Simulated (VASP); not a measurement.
Runs of VASP 6.6.1 on ZnCd2S3. The structure is that of space group P4/mmm (No. 123), or close to it. The cells are those of the table. The cell was generated, and may not be a known phase.

| task | cell | k mesh | cutoff (eV) | gap on the mesh (eV) | pressure (GPa) | relaxed volume (Å³/atom) |
| --- | --- | --- | --- | --- | --- | --- |
| single point | a = 4.858, b = 4.858, c = 5.711 Å, 6 atoms | 4 × 4 × 4 | 520 | none | 0.1 | - |
| relaxation of cell and atoms | relaxed from a = 4.096, b = 4.096, c = 8.433 Å, 6 atoms | 4 × 4 × 2 | 600 | none | 0.0 | (a) |
| single point | a = 4.766, b = 4.766, c = 6.198 Å, 6 atoms | 8 × 8 × 8 | 520 | none | 0.0 | - |
| relaxation of cell and atoms | relaxed from a = 4.894, b = 4.894, c = 5.536 Å, 6 atoms | 4 × 4 × 4 | 600 | none | -0.1 | 22.55 |
| single point | a = 4.894, b = 4.894, c = 5.536 Å, 6 atoms | 4 × 4 × 2 | 520 | none | 0.3 | - |
| single point | a = 4.096, b = 4.096, c = 8.433 Å, 6 atoms | 4 × 4 × 2 | 520 | none | (b) | - |

Alike in all rows: level PBE; potentials or basis VASP PAW PBE potentials, release 64 (Zn, Cd, S); no spin polarisation; smearing gaussian 0.1 eV.

Q: Fill in the values left out.

A: (a) 22.14; (b) 27.7.

Caveats: some runs use coarse meshes; a cell axis changed by over 15 % at a fixed basis, so the end point is rough (at least some runs).

A k mesh can miss the band edges, and the runs leave out spin-orbit coupling on Cd.

A gap of «none» marks levels without a gap at the run's occupations.

Wall times with 6 atoms in the input: PBE single point (4 runs), 26 s to 2.6 min each; PBE cell relaxation (2 runs), 2.7 to 14 min each. They ran on one MPI rank of AMD EPYC 9R45 (Zen 5). Launch command: `mpirun -np 1 vasp_std > vasp.out`. This isn't a like-for-like benchmark. The hosts were shared with other jobs, which can slow a run.
